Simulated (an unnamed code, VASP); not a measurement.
## One calculation of ReS, two programs

File INCAR:

```
SYSTEM = ReS
ALGO = Normal ; EDIFF = 1E-6
ENCUT = 560 ; GGA = PE
GGA_COMPAT = .FALSE. ; ISIF = 2
ISMEAR = 0 ; ISPIN = 2
LASPH = .TRUE. ; LCHARG = .FALSE.
LMAXMIX = 4 ; LORBIT = 11
LREAL = .FALSE. ; LWAVE = .FALSE.
MAGMOM = 3.5 0 ; NBANDS = 22
NELM = 200 ; PREC = Accurate
SIGMA = 0.1
```

KPOINTS

```
k-points
0
G
  14 14 14
  0 0 0
```

Contents of POSCAR:

```
ReS
1.0
    0.0000000000      2.5411641827      2.5411641827
    2.5411641827      0.0000000000      2.5411641827
    2.5411641827      2.5411641827      0.0000000000
Re S
1 1
Direct
    0.0000000000      0.0000000000      0.0000000000
    0.5000000000      0.5000000000      0.5000000000
```

Input for the unnamed code:

```yaml
crystal:
  lattice:
    - [0.0, 2.5411641838, 2.5411641838]
    - [2.5411641838, 0.0, 2.5411641838]
    - [2.5411641838, 2.5411641838, 0.0]
  atoms:
    - { symbol: Re, position: [0.0, 0.0, 0.0], spin: 3.5 }
    - { symbol: S, position: [0.5, 0.5, 0.5] }
basis:
  ecutwfc: 420
kpoints:
  mp_grid: { grid: [14, 14, 14] }
hamiltonian:
  xc: pbe
scf:
  occupations: { method: gaussian, width: 0.1 }
output:
  forces: true
  stress: true
  eigenvalues: true
  populations: true
magnetization:
  spin_polarized: true
```

Alike in both runs: task single point; functional PBE; k mesh 14 × 14 × 14; occupations gaussian, width 0.1 eV; collinear spin.

|  | VASP | unnamed code |
| --- | --- | --- |
| version | VASP 6.6.1 | unnamed code |
| potentials or method | VASP PAW PBE potentials, release 64 (Re_sv_GW, S) | scalar-relativistic, plane waves, PAW |
| plane-wave cutoff (eV) | 560 | 420 |
| valence electrons in the cell | 21 | 21 |

```csv
,VASP,unnamed code,unnamed code less VASP
gap on the k mesh at the Fermi level (eV),none,none,-
pressure (GPa),-10.3,-9.7,+0.63
net moment per atom (μB),0.95,0.95,-0.005
size of the moment on the site where the two differ most (μB),1.63,1.41,-0.224
```

Site moments also hang on the region over which each program counts them. A gap of «none» marks a metal or a gap that the smearing closes. The functional is the same, so the differences come from potentials, cutoffs and numerics.

Spin-orbit coupling is off throughout.

Time and hardware:

- unnamed code: 22 s of wall time on 1 thread of an Intel Xeon at 2.5 GHz (Skylake/Cascade Lake), started by `dft run input.yaml --threads 1 --pin off --max-ram 2560MiB --backend cpu --events-out ev --progress --plain --runs-dir out`.

Each run was timed once on a host shared with other jobs, which can slow it. A time includes anything else that the run computed. The unnamed code was a development build.
